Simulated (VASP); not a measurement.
# Ti8C5 (R-3m) in VASP: notebook

The runs below take Ti8C5 through single point, with PBEsol.

All numbers are computed with VASP 6.6.1; they aren't measurements. Logs are shortened: lines on timing, memory, paths and dates and some standing lists are left out, and cuts for length are marked.

**1. The cell of the first run**

It takes space group R-3m (No. 166, trigonal). Conventional cell: a = 6.019 Å, b = 6.019 Å, c = 14.553 Å, α = 90.00°, β = 90.00°, γ = 120.00°. Within 2.7 Å of Ti (site symmetry m) lie 4 C at 2.07 to 2.12 Å. Ti (site symmetry 3m) has 3 C at 2.08 Å and 12 Ti at 2.87 to 3.10 Å within 3.1 Å. Within 2.7 Å of C (site symmetry 2/m) lie 6 Ti at 2.07 to 2.08 Å. Within 2.8 Å of C (site symmetry -3m) lie 6 Ti at 2.12 Å. C (site symmetry -3m) has 6 Ti at 2.12 Å within 2.8 Å.

**2. Single point, PBEsol (11.71 Å³/atom)**

The input, INCAR:

```
PREC = Accurate ; ENCUT = 520
EDIFF = 1E-6 ; ISMEAR = 0
SIGMA = 0.1 ; LREAL = False
LASPH = True ; NELM = 80
ALGO = Normal ; ISIF = 2
LWAVE = False ; LCHARG = False
GGA = PS ; NBANDS = 70
```

The input, KPOINTS:

```
Automatic mesh
0
Gamma
  6 6 6
```

The input, POSCAR:

```
Ti8C5
1.0
    3.0094454141      1.7375041200      4.8508389985
   -3.0094454141      1.7375041200      4.8508389985
    0.0000000000     -3.4750082399      4.8508389985
Ti C
8 5
Direct
    0.2496626569      0.7612600902      0.2496626569
    0.2496626569      0.2496626569      0.7612600902
    0.7612600902      0.2496626569      0.2496626569
    0.2387399098      0.7503373431      0.7503373431
    0.7503373431      0.2387399098      0.7503373431
    0.7503373431      0.7503373431      0.2387399098
    0.2457057818      0.2457057818      0.2457057818
    0.7542942182      0.7542942182      0.7542942182
    0.0000000000      0.0000000000      0.5000000000
    0.5000000000      0.0000000000      0.0000000000
    0.0000000000      0.5000000000      0.0000000000
    0.5000000000      0.5000000000      0.5000000000
    0.0000000000      0.0000000000      0.0000000000
```

Potentials or basis: VASP PAW PBE potentials, release 64 (Ti_sv, C).

Command:

```sh
> cat potpaw_PBE.64/Ti_sv/POTCAR potpaw_PBE.64/C/POTCAR > POTCAR
> mpirun -np 1 vasp_std > vasp.out
```

OUTCAR:

```text
PREC = Accurate
   ENCUT = 520
   EDIFF = 1E-6
   ISMEAR = 0
   LREAL = False
   LASPH = True
   NELM = 80
   ISIF = 2
   GGA = PS

 ion  position               nearest neighbor table
   1  0.250  0.761  0.250-   9 2.07  10 2.07  13 2.12  12 2.12   7 2.87
   2  0.250  0.250  0.761-  10 2.07  11 2.07  13 2.12  12 2.12   7 2.87
   3  0.761  0.250  0.250-   9 2.07  11 2.07  13 2.12  12 2.12   7 2.87
   4  0.239  0.750  0.750-   9 2.07  11 2.07  13 2.12  12 2.12   8 2.87
   5  0.750  0.239  0.750-   9 2.07  10 2.07  13 2.12  12 2.12   8 2.87
   6  0.750  0.750  0.239-  10 2.07  11 2.07  13 2.12  12 2.12   8 2.87
   7  0.246  0.246  0.246-  10 2.08  11 2.08   9 2.08   2 2.87   3 2.87   1 2.87
   8  0.754  0.754  0.754-  10 2.08  11 2.08   9 2.08   6 2.87   4 2.87   5 2.87
   9  0.000  0.000  0.500-   1 2.07   3 2.07   4 2.07   5 2.07   7 2.08   8 2.08
  10  0.500  0.000  0.000-   2 2.07   6 2.07   5 2.07   1 2.07   7 2.08   8 2.08
  11  0.000  0.500  0.000-   2 2.07   6 2.07   4 2.07   3 2.07   7 2.08   8 2.08
  12  0.500  0.500  0.500-   1 2.12   3 2.12   4 2.12   5 2.12   2 2.12   6 2.12
  13  0.000  0.000  0.000-   1 2.12   3 2.12   4 2.12   5 2.12   2 2.12   6 2.12

  LATTYP: Found a trigonal (rhomboedric) cell.
 ALAT       =     5.9671032551
 COS(alpha) =     0.4912834923

  Lattice vectors:

 A1 = (   3.0094454141,   1.7375041200,   4.8508389985)
 A2 = (  -3.0094454141,   1.7375041200,   4.8508389985)
 A3 = (   0.0000000000,  -3.4750082399,   4.8508389985)

Analysis of symmetry for initial positions (statically):
=====================================================================
 Subroutine PRICEL returns:
 Original cell was already a primitive cell.

 Routine SETGRP: Setting up the symmetry group for a
 trigonal (rhombohedral) supercell.

 Subroutine GETGRP returns: Found 12 space group operations
 (whereof 12 operations were pure point group operations)
 out of a pool of 12 trial point group operations.

The static configuration has the point symmetry D_3d.

Analysis of symmetry for dynamics (positions and initial velocities):
=====================================================================
 Subroutine PRICEL returns:
 Original cell was already a primitive cell.

 Routine SETGRP: Setting up the symmetry group for a
 trigonal (rhombohedral) supercell.

 Subroutine GETGRP returns: Found 12 space group operations
 (whereof 12 operations were pure point group operations)
 out of a pool of 12 trial point group operations.

The dynamic configuration has the point symmetry D_3d.

 Subroutine INISYM returns: Found 12 space group operations
 (whereof 12 operations are pure point group operations),
 and found     1 'primitive' translations

----------------------------------------------------------------------------------------

                                     Primitive cell

  volume of cell :     152.1880

  direct lattice vectors                    reciprocal lattice vectors
     3.009445414  1.737504120  4.850838999     0.166143568  0.095923034  0.068716635
    -3.009445414  1.737504120  4.850838999    -0.166143568  0.095923034  0.068716635
     0.000000000 -3.475008240  4.850838999     0.000000000 -0.191846068  0.068716635

  length of vectors
     5.967103255  5.967103255  5.967103255     0.203781475  0.203781475  0.203781475

  position of ions in fractional coordinates (direct lattice)
     0.249662657  0.761260090  0.249662657
     0.249662657  0.249662657  0.761260090
     0.761260090  0.249662657  0.249662657
     0.238739910  0.750337343  0.750337343
     0.750337343  0.238739910  0.750337343
     0.750337343  0.750337343  0.238739910
     0.245705782  0.245705782  0.245705782
     0.754294218  0.754294218  0.754294218
     0.000000000  0.000000000  0.500000000
     0.500000000  1.000000000  0.000000000
     1.000000000  0.500000000  0.000000000
     0.500000000  0.500000000  0.500000000
     0.000000000  0.000000000  0.000000000

  ion indices of the primitive-cell ions
   primitive index   ion index
                 1           1
                 2           2
                 3           3
                 4           4
                 5           5
                 6           6
                 7           7
                 8           8
                 9           9
                10          10
                11          11
                12          12
                13          13

----------------------------------------------------------------------------------------

 KPOINTS: Automatic mesh

Automatic generation of k-mesh.
 Grid dimensions read from file:
 generate k-points for:    6    6    6

 Generating k-lattice:

  Cartesian coordinates                     Fractional coordinates (reciprocal lattice)
     0.027690595  0.015987172  0.011452773     0.166666667  0.000000000  0.000000000
    -0.027690595  0.015987172  0.011452773     0.000000000  0.166666667  0.000000000
     0.000000000 -0.031974345  0.011452773     0.000000000  0.000000000  0.166666667

  Length of vectors
     0.033963579  0.033963579  0.033963579

  Shift w.r.t. Gamma in fractional coordinates (k-lattice)
     0.000000000  0.000000000  0.000000000

 Subroutine IBZKPT returns following result:
 ===========================================

 Found     32 irreducible k-points:

 Following reciprocal coordinates:
            Coordinates               Weight
  0.000000  0.000000  0.000000      1.000000
  0.166667  0.000000 -0.000000      6.000000
  0.333333 -0.000000 -0.000000      6.000000
  0.500000  0.000000  0.000000      3.000000
  0.166667  0.166667 -0.000000      6.000000
  0.333333  0.166667 -0.000000     12.000000
[... 16 lines left out ...]
  0.500000  0.500000  0.166667      6.000000
 -0.333333  0.500000  0.166667     12.000000
 [... further k-points ...]
   k-points           NKPTS =     32   k-points in BZ     NKDIM =     32   number of bands    NBANDS=     70
   number of dos      NEDOS =    301   number of ions     NIONS =     13
   total plane-waves  NPLWV = 110592
   dimension x,y,z NGX =    48 NGY =   48 NGZ =   48
   dimension x,y,z NGXF=    96 NGYF=   96 NGZF=   96
   ions per type =               8   5
   NGX,Y,Z   is equivalent  to a cutoff of  13.37, 13.37, 13.37 a.u.
   NGXF,Y,Z  is equivalent  to a cutoff of  26.75, 26.75, 26.75 a.u.
 SYSTEM =  unknown system
   PREC   = accura    normal or accurate (medium, high low for compatibility)
   ISTART =      0    job   : 0-new  1-cont  2-samecut
   ICHARG =      2    charge: 1-file 2-atom 10-const
   ISPIN  =      1    spin polarized calculation?
   LNONCOLLINEAR =      F non collinear calculations
   LSORBIT =      F    spin-orbit coupling
   LASPH  =      T    aspherical Exc in radial PAW
   ENCUT  =  520.0 eV  38.22 Ry    6.18 a.u.  11.09 11.09 11.09*2*pi/ulx,y,z
   NELM   =     80;   NELMIN=  2; NELMDL= -5     # of ELM steps
   EDIFF  = 0.1E-05   stopping-criterion for ELM
   LREAL  =      F    real-space projection
   EDIFFG = 0.1E-04   stopping-criterion for IOM
   NSW    =      0    number of steps for IOM
   IBRION =     -1    ionic relax: 0-MD 1-quasi-New 2-CG
   NFREE  =      0    steps in history (QN), initial steepest desc. (CG)
   ISIF   =      2    stress and relaxation
   ISYM   =      2    0-nonsym 1-usesym 2-fastsym
   POTIM  = 0.5000    time-step for ionic-motion
   TEBEG  =    0.0;   TEEND  =   0.0 temperature during run
   PSTRESS=    0.0 pullay stress
   NELECT =     116.0000    total number of electrons
   NUPDOWN=      -1.0000    fix difference up-down
   EMIN   =  10.00;   EMAX   =-10.00  energy-range for DOS
   EFERMI =   0.00;   METHOD = LEGACY
   ISMEAR =     0;   SIGMA  =   0.10  broadening in eV -4-tet -1-fermi 0-gaus
   EFERMI_NEDOS =   21; number of points for ismear=-14 and -15
   IALGO  =     38    algorithm
   IMIX   =      4    mixing-type and parameters
     AMIX     =   0.40;   BMIX     =  1.00
     AMIX_MAG =   1.60;   BMIX_MAG =  1.00
  volume/ion in A,a.u.               =      11.71        79.00
  Fermi-wavevector in a.u.,A,eV,Ry     =   1.495434  2.825961 30.427034  2.236324
  Thomas-Fermi vector in A             =   2.607580
   LORBIT       =      0    0 simple, 1 ext, 2 COOP (PROOUT), +10 PAW based schemes
   GGA     = PS    functional components
   LHFCALC =     F    Hartree Fock is set to
   AEXX    =    0.0000 exact exchange contribution
   IVDW    =     0    specifies the selected vdW correction
   LEPSILON=     F    determine dielectric tensor
   LRPA    =     F    only Hartree local field effects (RPA)
 non-spin polarized calculation
 Gauss-broadening in eV      SIGMA  =   0.10
  energy-cutoff  :      520.00
  volume of cell :      152.19
 maximum number of plane-waves:      4128
 NGX is ok and might be reduce to    48

 number of electron     116.0000004 magnetization

 Free energy of the ion-electron system (eV)
  ---------------------------------------------------
  ext. energy  EPLUGINS =         0.00000000
  ---------------------------------------------------
  free energy    TOTEN  =      -125.26355617 eV

  energy without entropy =     -125.24686983  energy(sigma->0) =     -125.25521300

 E-fermi :   8.8787     XC(G=0): -12.4155

 val. band max:        8.8278267672   @ k =  -0.1667   0.3333   0.1667
 cond. band min:       8.8817981879   @ k =   0.3333   0.3333  -0.0000
 fundamental gap:      0.0539714207
 Fermi energy:         8.8787349970

 k-point     1 :       0.0000    0.0000    0.0000
  band No.  band energies     occupation
      1     -47.4041      2.00000
      2     -47.3798      2.00000
      3     -47.2404      2.00000
      4     -47.1986      2.00000
      5     -47.1986      2.00000
      6     -47.1944      2.00000
[... 62 lines left out ...]
     69      12.0727      0.00000
     70      12.0816      0.00000

 k-point     2 :       0.1667    0.0000   -0.0000
  band No.  band energies     occupation
      1     -47.4011      2.00000
      2     -47.3801      2.00000
      3     -47.2392      2.00000
      4     -47.2027      2.00000
      5     -47.1965      2.00000
      6     -47.1932      2.00000
[... 62 lines left out ...]
     69      11.8543      0.00000
     70      11.9753      0.00000

 k-point     3 :       0.3333   -0.0000   -0.0000
  band No.  band energies     occupation
      1     -47.3940      2.00000
      2     -47.3816      2.00000
      3     -47.2347      2.00000
      4     -47.2134      2.00000
      5     -47.1909      2.00000
      6     -47.1895      2.00000
[... 1522 lines left out ...]
     69      11.3744      0.00000
     70      11.5273      0.00000

 k-point    24 :      -0.3333    0.5000    0.1667
  band No.  band energies     occupation
      1     -47.3862      2.00000
      2     -47.3821      2.00000
      3     -47.2259      2.00000
      4     -47.2146      2.00000
      5     -47.2021      2.00000
      6     -47.1887      2.00000
[... 62 lines left out ...]
     69      11.5131      0.00000
     70      11.6937      0.00000

 [... further k-points ...]

------------------------ aborting loop because EDIFF is reached ----------------------------------------

  FORCE on cell =-STRESS in cart. coord.  units (eV):
  Direction    XX          YY          ZZ          XY          YZ          ZX
  --------------------------------------------------------------------------------------
  -------------------------------------------------------------------------------------
  Total        5.7379095      5.7379095      5.7140060      0.0000000      0.0000000      0.0000000
  in kB       60.4065253     60.4065253     60.1548782      0.0000000      0.0000000      0.0000000
  external PRESSURE =      60.3226429 kB  Pullay stress =       0.0000000 kB

 VOLUME and BASIS-vectors are now :
 -----------------------------------------------------------------------------
  energy-cutoff  :      520.00
  volume of cell :      152.19
      direct lattice vectors                 reciprocal lattice vectors
     3.009445414  1.737504120  4.850838999     0.166143568  0.095923034  0.068716635
    -3.009445414  1.737504120  4.850838999    -0.166143568  0.095923034  0.068716635
     0.000000000 -3.475008240  4.850838999     0.000000000 -0.191846068  0.068716635

 POSITION                                       TOTAL-FORCE (eV/Angst)
 -----------------------------------------------------------------------------------
     -1.53962      0.88890      6.11490         0.010858     -0.006269     -0.016413
      0.00000     -1.77781      6.11490         0.000000      0.012537     -0.016413
      1.53962      0.88890      6.11490        -0.010858     -0.006269     -0.016413
     -1.53962     -0.88890      8.43762         0.010858      0.006269      0.016413
      1.53962     -0.88890      8.43762        -0.010858      0.006269      0.016413
      0.00000      1.77781      8.43762         0.000000     -0.012537      0.016413
      0.00000      0.00000      3.57564         0.000000      0.000000      0.029050
      0.00000      0.00000     10.97688         0.000000     -0.000000     -0.029050
      0.00000     -1.73750      2.42542         0.000000     -0.000000      0.000000
      1.50472      0.86875      2.42542         0.000000     -0.000000     -0.000000
     -1.50472      0.86875      2.42542         0.000000     -0.000000      0.000000
      0.00000      0.00000      7.27626         0.000000     -0.000000      0.000000
      0.00000      0.00000      0.00000         0.000000     -0.000000      0.000000
 -----------------------------------------------------------------------------------
    total drift:                                0.000000     -0.000000      0.000000

  FREE ENERGIE OF THE ION-ELECTRON SYSTEM (eV)
  ---------------------------------------------------
  free  energy   TOTEN  =      -125.2635561716 eV

  energy  without entropy=     -125.2468698275  energy(sigma->0) =     -125.25521300
```

It took 5.9 min on 1 thread of Intel Xeon 6975P-C (Granite Rapids), shared host; peak memory 0.45 GiB.

Results:

```yaml
Free_energy: -125.2636 eV
Pressure: 6.0 GPa
Largest_force: 0.029 eV/Å
Band_gap_on_the_k_mesh: zero (bands 58 and 59 overlap by 0.07 eV)
```

Forces on the atoms (eV/Å):
```
Ti   0.011 -0.006 -0.016
Ti   0.000  0.013 -0.016
Ti  -0.011 -0.006 -0.016
Ti   0.011  0.006  0.016
Ti  -0.011  0.006  0.016
Ti   0.000 -0.013  0.016
Ti   0.000  0.000  0.029
Ti   0.000  0.000 -0.029
C    0.000  0.000  0.000
C    0.000  0.000  0.000
C    0.000  0.000  0.000
C    0.000  0.000  0.000
C    0.000  0.000  0.000
```

Levels at points of the mesh, in eV from the Fermi level:
| k point | band 55 | band 56 | band 57 | band 58 | band 59 | band 60 | band 61 | band 62 |
| --- | --- | --- | --- | --- | --- | --- | --- | --- |
| (0.00, 0.00, 0.00) | -0.86 | -0.86 | -0.64 | -0.64 | 0.75 | 0.75 | 0.93 | 2.10 |
| (0.50, 0.00, 0.00) | -0.88 | -0.50 | -0.24 | -0.24 | 0.30 | 0.87 | 0.87 | 0.92 |
| (0.50, 0.50, 0.00) | -0.72 | -0.62 | -0.56 | -0.32 | 0.34 | 0.37 | 0.52 | 0.82 |
| (0.50, 0.50, 0.50) | -0.80 | -0.79 | -0.76 | -0.76 | 0.21 | 0.90 | 0.90 | 1.51 |

Caveat: the cell stands under pressure; the PAW data sets were made with another functional, which shifts forces and pressure a little.

**3. Single point, PBEsol**

This run uses another cell than the first one, of 12.07 Å³/atom.

The input, INCAR:

```
SYSTEM = Ti8C5
ALGO = Normal ; EDIFF = 1E-7
ENCUT = 520 ; GGA = PS
ISIF = 2 ; ISMEAR = 0
LASPH = .True. ; LCHARG = .False.
LREAL = .False. ; LWAVE = .False.
NBANDS = 70 ; NELM = 100
PREC = Accurate ; SIGMA = 0.1
```

The input, KPOINTS:

```
k-points
0
Gamma
  6 6 6
  0 0 0
```

The input, POSCAR:

```
Ti8C5
1.0
    3.0374171326      1.7536535991      4.9091826478
   -3.0374171326      1.7536535991      4.9091826478
    0.0000000000     -3.5073071983      4.9091826478
Ti C
8 5
Direct
    0.2497092248      0.7631112601      0.2497092248
    0.2497092248      0.2497092248      0.7631112601
    0.7631112601      0.2497092248      0.2497092248
    0.2368887399      0.7502907752      0.7502907752
    0.7502907752      0.2368887399      0.7502907752
    0.7502907752      0.7502907752      0.2368887399
    0.2447148974      0.2447148974      0.2447148974
    0.7552851026      0.7552851026      0.7552851026
    0.0000000000      0.0000000000      0.5000000000
    0.5000000000      0.0000000000      0.0000000000
    0.0000000000      0.5000000000      0.0000000000
    0.5000000000      0.5000000000      0.5000000000
    0.0000000000      0.0000000000      0.0000000000
```

Potentials or basis: VASP PAW PBE potentials, release 64 (Ti_sv, C).

Command:

```sh
> cat potpaw_PBE.64/Ti_sv/POTCAR potpaw_PBE.64/C/POTCAR > POTCAR
> mpirun -np 1 vasp_std > vasp.out
```

Run time: 7.7 min. Hardware: 1 thread of Intel Xeon 6975P-C (Granite Rapids), shared host; peak memory 0.46 GiB.

The run converged. Its results:

| Item | Value |
| --- | --- |
| Free energy | -125.3527 eV |
| Pressure | 0.2 GPa |
| Largest force | 0.025 eV/Å |
| Band gap on the k mesh | zero (bands 58 and 59 overlap by 0.06 eV) |

Forces in eV/Å, atoms in the order of the input:
```
Ti   0.010 -0.006 -0.017
Ti   0.000  0.011 -0.017
Ti  -0.010 -0.006 -0.017
Ti   0.010  0.006  0.017
Ti  -0.010  0.006  0.017
Ti   0.000 -0.011  0.017
Ti   0.000  0.000  0.025
Ti   0.000  0.000 -0.025
C    0.000  0.000  0.000
C    0.000  0.000  0.000
C    0.000  0.000  0.000
C    0.000  0.000  0.000
C    0.000  0.000  0.000
```

Levels at points of the mesh, in eV from the Fermi level:
| k point | band 55 | band 56 | band 57 | band 58 | band 59 | band 60 | band 61 | band 62 |
| --- | --- | --- | --- | --- | --- | --- | --- | --- |
| (0.00, 0.00, 0.00) | -0.90 | -0.90 | -0.61 | -0.61 | 0.73 | 0.73 | 0.90 | 2.02 |
| (0.50, 0.00, 0.00) | -0.84 | -0.48 | -0.23 | -0.22 | 0.28 | 0.82 | 0.85 | 0.89 |
| (0.50, 0.50, 0.00) | -0.66 | -0.59 | -0.53 | -0.30 | 0.34 | 0.37 | 0.51 | 0.83 |
| (0.50, 0.50, 0.50) | -0.75 | -0.75 | -0.75 | -0.75 | 0.25 | 0.88 | 0.88 | 1.46 |

Caveat: the PAW data sets were made with another functional, which shifts forces and pressure a little.

**4. Single point, PBEsol**

This run uses another cell than the first one, of 12.07 Å³/atom.

The input, INCAR:

```
PREC = Accurate
ENCUT = 520
EDIFF = 1E-6
ISMEAR = 0
SIGMA = 0.1
LREAL = False
LASPH = True
NELM = 100
ALGO = Normal
ISIF = 2
LWAVE = False
LCHARG = True
GGA = PS
LELF = True
LVHAR = True
NBANDS = 70
```

The input, KPOINTS:

```
Automatic mesh
0
Gamma
  6 6 6
```

POSCAR is that of step 3.

Command:

```sh
> cat potpaw_PBE.64/Ti_sv/POTCAR potpaw_PBE.64/C/POTCAR > POTCAR
> mpirun -np 1 vasp_std > vasp.out
```

It took 7.8 min on 1 thread of Intel Xeon 6975P-C (Granite Rapids), shared host; peak memory 0.45 GiB.

It converged, with:

```yaml
Free_energy: -125.3527 eV
Pressure: 0.2 GPa
Largest_force: 0.024 eV/Å
Band_gap_on_the_k_mesh: zero (bands 58 and 59 overlap by 0.06 eV)
```

Forces on the atoms (eV/Å):
```
Ti   0.010 -0.006 -0.017
Ti   0.000  0.011 -0.017
Ti  -0.010 -0.006 -0.017
Ti   0.010  0.006  0.017
Ti  -0.010  0.006  0.017
Ti   0.000 -0.011  0.017
Ti   0.000  0.000  0.024
Ti   0.000  0.000 -0.024
C    0.000  0.000  0.000
C    0.000  0.000  0.000
C    0.000  0.000  0.000
C    0.000  0.000  0.000
C    0.000  0.000  0.000
```

Levels at points of the mesh, in eV from the Fermi level:
| k point | band 54 | band 55 | band 56 | band 57 | band 58 | band 59 | band 60 | band 61 | band 62 | band 63 |
| --- | --- | --- | --- | --- | --- | --- | --- | --- | --- | --- |
| (0.00, 0.00, 0.00) | -1.29 | -0.90 | -0.90 | -0.61 | -0.61 | 0.73 | 0.73 | 0.90 | 2.02 | 2.02 |
| (0.50, 0.00, 0.00) | -0.88 | -0.84 | -0.48 | -0.23 | -0.22 | 0.28 | 0.82 | 0.85 | 0.89 | 1.29 |
| (0.50, 0.50, 0.00) | -1.16 | -0.66 | -0.59 | -0.53 | -0.30 | 0.34 | 0.37 | 0.51 | 0.83 | 1.22 |
| (0.50, 0.50, 0.50) | -0.82 | -0.75 | -0.75 | -0.75 | -0.75 | 0.25 | 0.88 | 0.88 | 1.46 | 1.46 |

Caveat: the PAW data sets were made with another functional, which shifts forces and pressure a little.

The gap in the log of VASP goes by the Fermi energy; the results here count the filled bands.